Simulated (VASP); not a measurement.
# B3F2 (Pm-3m) in VASP: further runs

B3F2 is run at these levels: PBE; tasks: single point.

Program: VASP 6.6.1. These are calculated values, not measurements. Logs are shortened: lines on timing, memory, paths and dates and some standing lists are left out, and cuts for length are marked.

### 1 The cell of the first run

It takes space group Pm-3m (No. 221, cubic). Conventional cell: a = 3.702 Å, b = 3.702 Å, c = 3.702 Å, α = 90.00°, β = 90.00°, γ = 90.00°. B (site symmetry 4/mmm) has 2 F at 1.85 Å within 2.5 Å. Within 3.5 Å of F (site symmetry m-3m) lie 12 B at 2.62 Å and 8 F at 3.21 Å. F (site symmetry m-3m) has 6 B at 1.85 Å within 2.5 Å.

The cell was generated, and may not be a known phase.

### 2 Single point, PBE, collinear spin

INCAR reads:

```
SYSTEM = B3F2
  PREC = Accurate
  ENCUT = 520
  EDIFF = 1E-6
  ISMEAR = 0
  SIGMA = 0.1
  LREAL = .False.
  LASPH = .True.
  NELM = 150
  ALGO = Normal
  ISIF = 2
  LWAVE = .False.
  LCHARG = .False.
  ISPIN = 2
  MAGMOM = 0 0 0 1 1
  LORBIT = 11
  GGA = PE
  NBANDS = 24
```

KPOINTS reads:

```
regular mesh
0
Gamma
  6 6 6
  0 0 0
```

POSCAR reads:

```
B3F2
1.0
    3.7021922600      0.0000000000      0.0000000000
    0.0000000000      3.7021922600      0.0000000000
    0.0000000000      0.0000000000      3.7021922600
B F
3 2
Direct
    0.0000000000      0.5000000000      0.5000000000
    0.5000000000      0.0000000000      0.5000000000
    0.5000000000      0.5000000000      0.0000000000
    0.0000000000      0.0000000000      0.0000000000
    0.5000000000      0.5000000000      0.5000000000
```

Potentials or basis: VASP PAW PBE potentials, release 64 (B, F).

Launch:

```console
> cat potpaw_PBE.64/B/POTCAR potpaw_PBE.64/F/POTCAR > POTCAR
> mpirun -np 1 vasp_std > vasp.out
```

OUTCAR:

```text
SYSTEM = B3F2
   PREC = Accurate
   ENCUT = 520
   EDIFF = 1E-6
   ISMEAR = 0
   LREAL = .False.
   LASPH = .True.
   NELM = 150
   ISIF = 2
   ISPIN = 2
   LORBIT = 11
   GGA = PE

 ion  position               nearest neighbor table
   1  0.000  0.500  0.500-   5 1.85   5 1.85
   2  0.500  0.000  0.500-   5 1.85   5 1.85
   3  0.500  0.500  0.000-   5 1.85   5 1.85
   4  0.000  0.000  0.000-
   5  0.500  0.500  0.500-   1 1.85   2 1.85   3 1.85   3 1.85   2 1.85   1 1.85

  LATTYP: Found a simple cubic cell.
 ALAT       =     3.7021922600

  Lattice vectors:

 A1 = (   3.7021922600,   0.0000000000,   0.0000000000)
 A2 = (   0.0000000000,   3.7021922600,   0.0000000000)
 A3 = (   0.0000000000,   0.0000000000,   3.7021922600)

Analysis of symmetry for initial positions (statically):
=====================================================================
 Subroutine PRICEL returns:
 Original cell was already a primitive cell.

 Routine SETGRP: Setting up the symmetry group for a
 simple cubic supercell.

 Subroutine GETGRP returns: Found 48 space group operations
 (whereof 48 operations were pure point group operations)
 out of a pool of 48 trial point group operations.

The static configuration has the point symmetry O_h .

Analysis of symmetry for dynamics (positions and initial velocities):
=====================================================================
 Subroutine PRICEL returns:
 Original cell was already a primitive cell.

 Routine SETGRP: Setting up the symmetry group for a
 simple cubic supercell.

 Subroutine GETGRP returns: Found 48 space group operations
 (whereof 48 operations were pure point group operations)
 out of a pool of 48 trial point group operations.

The dynamic configuration has the point symmetry O_h .

Analysis of structural, dynamic, and magnetic symmetry:
=====================================================================
 Subroutine PRICEL returns:
 Original cell was already a primitive cell.

 Routine SETGRP: Setting up the symmetry group for a
 simple cubic supercell.

 Subroutine GETGRP returns: Found 48 space group operations
 (whereof 48 operations were pure point group operations)
 out of a pool of 48 trial point group operations.

The overall configuration has the point symmetry O_h .

 Subroutine INISYM returns: Found 48 space group operations
 (whereof 48 operations are pure point group operations),
 and found     1 'primitive' translations

----------------------------------------------------------------------------------------

                                     Primitive cell

  volume of cell :      50.7431

  direct lattice vectors                    reciprocal lattice vectors
     3.702192260  0.000000000  0.000000000     0.270110229  0.000000000  0.000000000
     0.000000000  3.702192260  0.000000000     0.000000000  0.270110229  0.000000000
     0.000000000  0.000000000  3.702192260     0.000000000  0.000000000  0.270110229

  length of vectors
     3.702192260  3.702192260  3.702192260     0.270110229  0.270110229  0.270110229

  position of ions in fractional coordinates (direct lattice)
     0.000000000  0.500000000  0.500000000
     0.500000000  0.000000000  0.500000000
     0.500000000  0.500000000  0.000000000
     0.000000000  0.000000000  0.000000000
     0.500000000  0.500000000  0.500000000

  ion indices of the primitive-cell ions
   primitive index   ion index
                 1           1
                 2           2
                 3           3
                 4           4
                 5           5

----------------------------------------------------------------------------------------

 KPOINTS: regular mesh

Automatic generation of k-mesh.
 Grid dimensions read from file:
 generate k-points for:    6    6    6

 Generating k-lattice:

  Cartesian coordinates                     Fractional coordinates (reciprocal lattice)
     0.045018372  0.000000000  0.000000000     0.166666667  0.000000000  0.000000000
     0.000000000  0.045018372  0.000000000     0.000000000  0.166666667  0.000000000
     0.000000000  0.000000000  0.045018372     0.000000000  0.000000000  0.166666667

  Length of vectors
     0.045018372  0.045018372  0.045018372

  Shift w.r.t. Gamma in fractional coordinates (k-lattice)
     0.000000000  0.000000000  0.000000000

 Subroutine IBZKPT returns following result:
 ===========================================

 Found     20 irreducible k-points:

 Following reciprocal coordinates:
            Coordinates               Weight
  0.000000  0.000000  0.000000      1.000000
  0.166667  0.000000  0.000000      6.000000
  0.333333  0.000000  0.000000      6.000000
  0.500000  0.000000  0.000000      3.000000
  0.166667  0.166667  0.000000     12.000000
  0.333333  0.166667  0.000000     24.000000
[... 12 lines left out ...]
  0.500000  0.500000  0.333333      6.000000
  0.500000  0.500000  0.500000      1.000000
   k-points           NKPTS =     20   k-points in BZ     NKDIM =     20   number of bands    NBANDS=     24
   number of dos      NEDOS =    301   number of ions     NIONS =      5
   total plane-waves  NPLWV =  21952
   dimension x,y,z NGX =    28 NGY =   28 NGZ =   28
   dimension x,y,z NGXF=    56 NGYF=   56 NGZF=   56
   ions per type =               3   2
   NGX,Y,Z   is equivalent  to a cutoff of  12.57, 12.57, 12.57 a.u.
   NGXF,Y,Z  is equivalent  to a cutoff of  25.15, 25.15, 25.15 a.u.
 SYSTEM =  B3F2
   PREC   = accura    normal or accurate (medium, high low for compatibility)
   ISTART =      0    job   : 0-new  1-cont  2-samecut
   ICHARG =      2    charge: 1-file 2-atom 10-const
   ISPIN  =      2    spin polarized calculation?
   LNONCOLLINEAR =      F non collinear calculations
   LSORBIT =      F    spin-orbit coupling
   LASPH  =      T    aspherical Exc in radial PAW
   ENCUT  =  520.0 eV  38.22 Ry    6.18 a.u.   6.88  6.88  6.88*2*pi/ulx,y,z
   NELM   =    150;   NELMIN=  2; NELMDL= -5     # of ELM steps
   EDIFF  = 0.1E-05   stopping-criterion for ELM
   LREAL  =      F    real-space projection
[... 7 lines left out ...]
   TEBEG  =    0.0;   TEEND  =   0.0 temperature during run
   PSTRESS=    0.0 pullay stress
   NELECT =      23.0000    total number of electrons
   NUPDOWN=      -1.0000    fix difference up-down
   EMIN   =  10.00;   EMAX   =-10.00  energy-range for DOS
   EFERMI =   0.00;   METHOD = LEGACY
   ISMEAR =     0;   SIGMA  =   0.10  broadening in eV -4-tet -1-fermi 0-gaus
   EFERMI_NEDOS =   21; number of points for ismear=-14 and -15
   IALGO  =     38    algorithm
   IMIX   =      4    mixing-type and parameters
     AMIX     =   0.40;   BMIX     =  1.00
     AMIX_MAG =   1.60;   BMIX_MAG =  1.00
  volume/ion in A,a.u.               =      10.15        68.49
  Fermi-wavevector in a.u.,A,eV,Ry     =   1.257550  2.376424 21.516677  1.581431
  Thomas-Fermi vector in A             =   2.391203
   LORBIT       =     11    0 simple, 1 ext, 2 COOP (PROOUT), +10 PAW based schemes
   GGA     = PE    functional components
   LHFCALC =     F    Hartree Fock is set to
   AEXX    =    0.0000 exact exchange contribution
   IVDW    =     0    specifies the selected vdW correction
   LEPSILON=     F    determine dielectric tensor
   LRPA    =     F    only Hartree local field effects (RPA)
 spin polarized calculation
 Gauss-broadening in eV      SIGMA  =   0.10
  energy-cutoff  :      520.00
  volume of cell :       50.74
 maximum number of plane-waves:      1406
 NGX is ok and might be reduce to    28

 number of electron      22.9999978 magnetization      -0.0002624

 number of electron      22.9999978 magnetization       0.0000598

 Free energy of the ion-electron system (eV)
  ---------------------------------------------------
  ext. energy  EPLUGINS =         0.00000000
  ---------------------------------------------------
  free energy    TOTEN  =       -12.65020195 eV

  energy without entropy =      -12.64493944  energy(sigma->0) =      -12.64757070

 E-fermi :   3.4070     XC(G=0): -10.5471

 val. band max:        3.3153896210   @ k =   0.5000   0.3333   0.0000
 cond. band min:       3.4159803292   @ k =   0.5000   0.5000   0.5000
 fundamental gap:      0.1005907083
 Fermi energy:         3.4070089469

 spin component 1

 k-point     1 :       0.0000    0.0000    0.0000
  band No.  band energies     occupation
      1     -24.3137      1.00000
      2     -19.0687      1.00000
      3      -6.9749      1.00000
      4      -6.9749      1.00000
      5      -6.9749      1.00000
      6      -3.8459      1.00000
[... 15 lines left out ...]
     22      15.7190      0.00000
     23      15.7190      0.00000

 k-point     2 :       0.1667    0.0000    0.0000
  band No.  band energies     occupation
      1     -24.3085      1.00000
      2     -19.0643      1.00000
      3      -7.2323      1.00000
      4      -6.9322      1.00000
      5      -6.9322      1.00000
      6      -3.7437      1.00000
[... 15 lines left out ...]
     22      16.5115      0.00000
     23      16.9377      0.00000

 k-point     3 :       0.3333    0.0000    0.0000
  band No.  band energies     occupation
      1     -24.2979      1.00000
      2     -19.0556      1.00000
      3      -7.6430      1.00000
      4      -6.8440      1.00000
      5      -6.8440      1.00000
      6      -3.7919      1.00000
[... 15 lines left out ...]
     22      17.3060      0.00000
     23      18.7911      0.00000
[... 391 lines left out ...]
 k-point    19 :       0.5000    0.5000    0.3333
  band No.  band energies     occupation
      1     -24.2720      1.00000
      2     -18.9821      1.00000
      3      -7.4876      1.00000
      4      -7.4876      1.00000
      5      -7.2293      1.00000
      6      -1.9417      1.00000
[... 15 lines left out ...]
     22      21.6216      0.00000
     23      21.6216      0.00000

 k-point    20 :       0.5000    0.5000    0.5000
  band No.  band energies     occupation
      1     -24.2694      1.00000
      2     -18.9732      1.00000
      3      -7.3857      1.00000
      4      -7.3857      1.00000
      5      -7.3857      1.00000
      6      -2.1269      1.00000
[... 15 lines left out ...]
     22      22.8460      0.00000
     23      22.8460      0.00000
 Fermi energy:         3.4070089469

 spin component 2

 k-point     1 :       0.0000    0.0000    0.0000
  band No.  band energies     occupation
      1     -24.3136      1.00000
      2     -19.0687      1.00000
      3      -6.9749      1.00000
      4      -6.9749      1.00000
      5      -6.9749      1.00000
      6      -3.8459      1.00000
[... 15 lines left out ...]
     22      15.7188      0.00000
     23      15.7188      0.00000

 k-point     2 :       0.1667    0.0000    0.0000
  band No.  band energies     occupation
      1     -24.3084      1.00000
      2     -19.0644      1.00000
      3      -7.2322      1.00000
      4      -6.9322      1.00000
      5      -6.9322      1.00000
      6      -3.7438      1.00000
[... 15 lines left out ...]
     22      16.5116      0.00000
     23      16.9376      0.00000

 k-point     3 :       0.3333    0.0000    0.0000
  band No.  band energies     occupation
      1     -24.2978      1.00000
      2     -19.0556      1.00000
      3      -7.6430      1.00000
      4      -6.8440      1.00000
      5      -6.8440      1.00000
      6      -3.7919      1.00000
[... 15 lines left out ...]
     22      17.3061      0.00000
     23      18.7912      0.00000
[... 391 lines left out ...]
 k-point    19 :       0.5000    0.5000    0.3333
  band No.  band energies     occupation
      1     -24.2719      1.00000
      2     -18.9822      1.00000
      3      -7.4876      1.00000
      4      -7.4876      1.00000
      5      -7.2293      1.00000
      6      -1.9417      1.00000
[... 15 lines left out ...]
     22      21.6216      0.00000
     23      21.6216      0.00000

 k-point    20 :       0.5000    0.5000    0.5000
  band No.  band energies     occupation
      1     -24.2693      1.00000
      2     -18.9732      1.00000
      3      -7.3857      1.00000
      4      -7.3857      1.00000
      5      -7.3857      1.00000
      6      -2.1269      1.00000
[... 15 lines left out ...]
     22      22.8460      0.00000
     23      22.8460      0.00000
 [bands above 23 left out]

------------------------ aborting loop because EDIFF is reached ----------------------------------------

  FORCE on cell =-STRESS in cart. coord.  units (eV):
  Direction    XX          YY          ZZ          XY          YZ          ZX
  --------------------------------------------------------------------------------------
  -------------------------------------------------------------------------------------
  Total        8.9367382      8.9367382      8.9367382     -0.0000000     -0.0000000      0.0000000
  in kB      282.1712182    282.1712182    282.1712182     -0.0000000     -0.0000000      0.0000000
  external PRESSURE =     282.1712182 kB  Pullay stress =       0.0000000 kB

 VOLUME and BASIS-vectors are now :
 -----------------------------------------------------------------------------
  energy-cutoff  :      520.00
  volume of cell :       50.74
      direct lattice vectors                 reciprocal lattice vectors
     3.702192260  0.000000000  0.000000000     0.270110229  0.000000000  0.000000000
     0.000000000  3.702192260  0.000000000     0.000000000  0.270110229  0.000000000
     0.000000000  0.000000000  3.702192260     0.000000000  0.000000000  0.270110229

 POSITION                                       TOTAL-FORCE (eV/Angst)
 -----------------------------------------------------------------------------------
      0.00000      1.85110      1.85110         0.000000      0.000000      0.000000
      1.85110      0.00000      1.85110         0.000000      0.000000      0.000000
      1.85110      1.85110      0.00000         0.000000      0.000000      0.000000
      0.00000      0.00000      0.00000         0.000000      0.000000      0.000000
      1.85110      1.85110      1.85110         0.000000      0.000000      0.000000
 -----------------------------------------------------------------------------------
    total drift:                                0.000000      0.000000      0.000000

  FREE ENERGIE OF THE ION-ELECTRON SYSTEM (eV)
  ---------------------------------------------------
  free  energy   TOTEN  =       -12.6502019514 eV

  energy  without entropy=      -12.6449394433  energy(sigma->0) =      -12.64757070

 total charge

# of ion       s       p       d       tot
------------------------------------------
    1        0.980   0.410   0.000   1.390
    2        0.980   0.410   0.000   1.390
    3        0.980   0.410   0.000   1.390
    4        1.768   4.185   0.000   5.954
    5        1.803   4.320   0.000   6.123
--------------------------------------------------
tot          6.511   9.736   0.000  16.247

 magnetization (x)

# of ion       s       p       d       tot
------------------------------------------
    1        0.000  -0.000   0.000   0.000
    2        0.000  -0.000   0.000   0.000
    3        0.000  -0.000   0.000   0.000
    4        0.000  -0.000   0.000  -0.000
    5        0.000   0.000   0.000   0.000
--------------------------------------------------
tot          0.000  -0.000   0.000  -0.000
```

Run time: 24 s. Hardware: 1 thread of Intel Xeon 8481C, shared host; peak memory 0.18 GiB.

What came out:

* Free energy: -12.6502 eV
* Pressure: 28.2 GPa
* Net moment: 0.00 μB per cell
* Valence electrons inside the program's atomic spheres: B 1.39; F 5.95, 6.12

Levels at points of the mesh, in eV from the Fermi level:
Spin up:
```tsv
k point	band 9	band 10	band 11	band 12	band 13	band 14
(0.00, 0.00, 0.00)	-4.18	-2.34	-2.34	2.21	2.21	2.21
(0.50, 0.00, 0.00)	-2.38	-2.13	-1.68	1.68	2.04	2.04
(0.50, 0.50, 0.00)	-3.88	-2.40	-0.24	-0.24	1.42	1.42
(0.50, 0.50, 0.50)	-0.71	-0.71	-0.71	0.01	0.01	0.01
```
Spin down:
| k point | band 7 | band 8 | band 9 | band 10 | band 11 | band 12 | band 13 | band 14 | band 15 | band 16 |
| --- | --- | --- | --- | --- | --- | --- | --- | --- | --- | --- |
| (0.00, 0.00, 0.00) | -4.18 | -4.18 | -4.18 | -2.34 | -2.34 | 2.21 | 2.21 | 2.21 | 3.47 | 3.47 |
| (0.50, 0.00, 0.00) | -4.16 | -4.16 | -2.38 | -2.13 | -1.68 | 1.68 | 2.04 | 2.04 | 2.13 | 2.13 |
| (0.50, 0.50, 0.00) | -4.87 | -4.13 | -3.88 | -2.40 | -0.24 | -0.24 | 1.42 | 1.42 | 2.97 | 3.47 |
| (0.50, 0.50, 0.50) | -5.53 | -5.53 | -0.71 | -0.71 | -0.71 | 0.01 | 0.01 | 0.01 | 0.93 | 4.90 |

Caveat: the cell stands under pressure.

### 3 Single point, PBE

This run uses another cell than the first one, of 14.23 Å³/atom.

INCAR reads:

```
PREC = Accurate ; ENCUT = 520
EDIFF = 1E-6 ; ISMEAR = 0
SIGMA = 0.1 ; LREAL = F
LASPH = T ; NELM = 100
ALGO = Normal ; ISIF = 2
LWAVE = F ; LCHARG = F
GGA = PE ; NBANDS = 20
```

KPOINTS reads:

```
regular mesh
0
Gamma
  6 6 6
```

Changes to POSCAR since step 2:

```diff
@@ -2,5 +2,5 @@
 1.0
-    3.7021922600      0.0000000000      0.0000000000
-    0.0000000000      3.7021922600      0.0000000000
-    0.0000000000      0.0000000000      3.7021922600
+    4.1436506985      0.0000000000      0.0000000000
+    0.0000000000      4.1436506985      0.0000000000
+    0.0000000000      0.0000000000      4.1436506985
 B F
```

Potentials or basis: VASP PAW PBE potentials, release 64 (B, F).

Launch:

```console
> cat potpaw_PBE.64/B/POTCAR potpaw_PBE.64/F/POTCAR > POTCAR
> mpirun -np 1 vasp_std > vasp.out
```

OUTCAR:

```text
PREC = Accurate
   ENCUT = 520
   EDIFF = 1E-6
   ISMEAR = 0
   LREAL = F
   LASPH = T
   NELM = 100
   ISIF = 2
   GGA = PE

 ion  position               nearest neighbor table
   1  0.000  0.500  0.500-
   2  0.500  0.000  0.500-
   3  0.500  0.500  0.000-
   4  0.000  0.000  0.000-
   5  0.500  0.500  0.500-

  LATTYP: Found a simple cubic cell.
[... 652 lines left out ...]

  FORCE on cell =-STRESS in cart. coord.  units (eV):
  Direction    XX          YY          ZZ          XY          YZ          ZX
  --------------------------------------------------------------------------------------
  -------------------------------------------------------------------------------------
  Total        0.0455310      0.0455310      0.0455310     -0.0000000      0.0000000     -0.0000000
  in kB        1.0253418      1.0253418      1.0253418     -0.0000000      0.0000000     -0.0000000
  external PRESSURE =       1.0253418 kB  Pullay stress =       0.0000000 kB

 VOLUME and BASIS-vectors are now :
 -----------------------------------------------------------------------------
  energy-cutoff  :      520.00
  volume of cell :       71.15
      direct lattice vectors                 reciprocal lattice vectors
     4.143650699  0.000000000  0.000000000     0.241333083  0.000000000  0.000000000
     0.000000000  4.143650699  0.000000000     0.000000000  0.241333083  0.000000000
     0.000000000  0.000000000  4.143650699     0.000000000  0.000000000  0.241333083

 POSITION                                       TOTAL-FORCE (eV/Angst)
 -----------------------------------------------------------------------------------
      0.00000      2.07183      2.07183         0.000000      0.000000      0.000000
      2.07183      0.00000      2.07183         0.000000      0.000000      0.000000
      2.07183      2.07183      0.00000         0.000000      0.000000      0.000000
      0.00000      0.00000      0.00000         0.000000      0.000000      0.000000
      2.07183      2.07183      2.07183         0.000000      0.000000      0.000000
 -----------------------------------------------------------------------------------
    total drift:                                0.000000      0.000000     -0.000000

  FREE ENERGIE OF THE ION-ELECTRON SYSTEM (eV)
  ---------------------------------------------------
  free  energy   TOTEN  =       -14.0429645549 eV

  energy  without entropy=      -14.0419058791  energy(sigma->0) =      -14.04243522
```

It took 24 s on 1 thread of Intel Xeon 8481C, shared host; peak memory 0.17 GiB.

What came out:

| Property | Result |
| --- | --- |
| Free energy | -14.0430 eV |
| Pressure | 0.1 GPa |
| Band gap on the k mesh | zero (an odd number of electrons rules out a gap without spin polarisation) |

Caveat: an odd number of electrons without spin polarisation forces a metal; a magnetic or distorted state may lie lower.

(Part 1 of 2 ends here.)

The gap in the log of VASP goes by the Fermi energy; the results here count the filled bands.